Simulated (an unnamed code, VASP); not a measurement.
One calculation of Te2Mo, two programs

```xyz
6
Lattice="3.5039 0.0000 0.0000 -1.7519 3.0345 0.0000 0.0000 0.0000 24.7677" Properties=species:S:1:pos:R:3 pbc="T T T"
Te    0.0000    2.0230    4.5000
Te    0.0000    2.0230    8.1339
Te    0.0000    2.0230   11.7839
Te    0.0000    2.0230   15.4177
Mo    1.7519    1.0115    6.3169
Mo   -1.7519    3.0345   13.6008
```

Alike in both runs: task single point; functional PBE; dispersion D3(BJ); k mesh 9 × 9 × 1; occupations gaussian, width 0.05 eV; no spin polarisation.

|  | VASP | unnamed code |
| --- | --- | --- |
| version | VASP 6.6.1 | unnamed code |
| potentials or method | VASP PAW PBE potentials, release 64 (Te, Mo_sv) | scalar-relativistic, plane waves, PAW |
| plane-wave cutoff (eV) | 520 | 420 |
| valence electrons in the cell | 52 | 92 |

|  | VASP | unnamed code | unnamed code less VASP |
| --- | --- | --- | --- |
| gap on the k mesh at the Fermi level (eV) | 1.12 | 1.12 | -0.004 |
| least direct gap on the mesh (eV) | 1.19 | 1.19 | 0.000 |
| rms of the force components (eV/Å) | 0.062 | 0.067 | +0.0049 |

VASP's potentials hold 52 valence electrons a cell and the unnamed code's 92, so a difference there can come from the potentials and not from the codes.

Neither program's run includes spin-orbit coupling.

Time and hardware:

|  | VASP | unnamed code |
| --- | --- | --- |
| wall time | not given | 21 s |
| run on | 1 core | 2 threads |
| processor | Intel Xeon Platinum 8259CL (Skylake/Cascade Lake) | Arm Neoverse N1 |
| launch command | `mpirun -np 1 vasp_std > vasp.out` | `dft run input.yaml --threads 2 --pin off --max-ram 6144MiB --backend cpu --events-out ev --progress --plain --runs-dir out` |

Each run was timed once on a host shared with other jobs, which can slow it. A time includes anything else that the run computed. The unnamed code was a development build. These times show the scale of the cost.
